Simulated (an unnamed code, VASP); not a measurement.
**Two plane-wave programs on TiGa4Se**

```
Ti Ga Se
1.0
     4.06000    0.00000    0.00000
     0.00000    4.06000    0.00000
     0.00000    0.00000    6.75314
Ti Ga Se
1 4 1
Cartesian
  0.0000 0.0000 0.0000
  2.0300 0.0000 4.7107
  0.0000 2.0300 2.0425
  2.0300 0.0000 2.0425
  0.0000 2.0300 4.7107
  2.0300 2.0300 3.3766
```

Change from the starting cell: species swapped into the TlBiF4 type (P4/mmm, No. 123).

Alike in both runs: task single point; functional PBE; k mesh 4 × 4 × 4; occupations gaussian, width 0.1 eV; collinear spin.

|  | VASP | unnamed code |
| --- | --- | --- |
| version | VASP 6.6.1 | unnamed code |
| potentials or method | VASP PAW PBE potentials, release 64 (Ti_sv, Ga_d, Se) | scalar-relativistic, plane waves, PAW |
| plane-wave cutoff (eV) | 500 | 420 |
| valence electrons in the cell | 70 | 80 |

VASP gave:

```
gap on the k mesh at the Fermi level (eV)                     : none
pressure (GPa)                                                : 14.8
traceless stress, the component that is largest in VASP (GPa) : -1.05
rms of the force components (eV/Å)                            : 1.785
net moment per atom (μB)                                      : 0.00
```

Estimate the unnamed code's values.

gap on the k mesh at the Fermi level (eV): none; pressure (GPa): 14.5; traceless stress, the component that is largest in VASP (GPa): -0.97; rms of the force components (eV/Å): 1.777; net moment per atom (μB): 0.00.

Atom by atom the forces differ by 0.008 eV/Å (rms over components). A gap of «none» marks a metal or a gap that the smearing closes. VASP's potentials hold 70 valence electrons a cell and the unnamed code's 80, so a difference there can come from the potentials and not from the codes. The unnamed code's warnings: seeded moment not kept.

The k mesh is coarse, so the values compare programs but aren't converged.

Time and hardware:

|  | VASP | unnamed code |
| --- | --- | --- |
| wall time | not given | 57 s |
| run on | 1 core | 1 thread |
| processor | virtual AMD Turin | Arm Neoverse N1 |
| launch command | `mpirun -np 1 vasp_std > vasp.out` | `dft run input.yaml --threads 1 --pin off --max-ram 2560MiB --backend cpu --events-out ev --progress --plain --runs-dir out` |

Each run was timed once on a shared host, so it is rough. A time includes anything else that the run computed. The unnamed code was a development build.
